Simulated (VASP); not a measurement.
# CoSi8Ni3: single point with LDA

CoSi8Ni3:

```xyz
12
Lattice="5.4096 0.0000 0.0000 0.0000 5.4096 0.0000 0.0000 0.0000 5.4096" Properties=species:S:1:pos:R:3 pbc="T T T"
Co    2.7048    2.7048    2.7048
Si    4.0465    1.3631    1.3631
Si    1.3631    1.3631    4.0465
Si    4.0465    4.0465    4.0465
Si    1.3631    4.0465    1.3631
Si    1.3631    4.0465    4.0465
Si    4.0465    4.0465    1.3631
Si    1.3631    1.3631    1.3631
Si    4.0465    1.3631    4.0465
Ni    2.7048    0.0000    0.0000
Ni    0.0000    0.0000    2.7048
Ni    0.0000    2.7048    0.0000
```

```json
{
 "Program": "VASP 6.6.1",
 "Task": "single point",
 "Functional": "LDA",
 "Potentials or basis": "VASP PAW LDA potentials, release 64 (Co, Si, Ni)",
 "Cutoff": "520 eV",
 "k mesh": "8 × 8 × 8",
 "Occupations": "gaussian, width 0.1 eV",
 "Spin": "no spin polarisation",
 "Dipole correction": "no",
 "Further INCAR settings": "ALGO = Normal; EDIFF = 1e-06; NBANDS = 48"
}
```

```json
{
  "Pressure": "-8.0 GPa",
  "Largest force": "0.013 eV/Å",
  "Band gap on the k mesh": "zero (an odd number of electrons rules out a gap without spin polarisation)"
}
```

Forces on the atoms (eV/Å):
```
Co   0.000  0.000  0.000
Si  -0.008  0.008  0.008
Si   0.008  0.008 -0.008
Si  -0.008 -0.008 -0.008
Si   0.008 -0.008  0.008
Si   0.008 -0.008 -0.008
Si  -0.008 -0.008  0.008
Si   0.008  0.008  0.008
Si  -0.008  0.008 -0.008
Ni   0.000  0.000  0.000
Ni   0.000  0.000  0.000
Ni   0.000  0.000  0.000
```

Levels at points of the mesh, in eV from the Fermi level:
| k point | band 34 | band 35 | band 36 | band 37 | band 38 | band 39 |
| --- | --- | --- | --- | --- | --- | --- |
| (0.00, 0.00, 0.00) | -0.31 | -0.12 | -0.12 | -0.12 | 1.65 | 1.65 |
| (0.50, 0.00, 0.00) | -1.38 | -1.38 | -1.31 | -0.39 | 0.07 | 2.08 |
| (0.50, 0.50, 0.00) | -1.00 | -0.98 | -0.59 | 1.06 | 1.06 | 1.33 |
| (0.50, 0.50, 0.50) | -1.21 | -1.20 | -1.20 | 1.76 | 1.76 | 1.76 |

Run time: 4.6 min on 1 thread of Intel(R) Xeon(R) Platinum 8259CL CPU @ 2.50GHz (Skylake/Cascade Lake) (shared host), peak memory 0.35 GiB.

Caveat: the cell stands under tension; the run has no spin polarisation. Spin polarisation is off, so any magnetic state and its effect on volume and gap are missing.
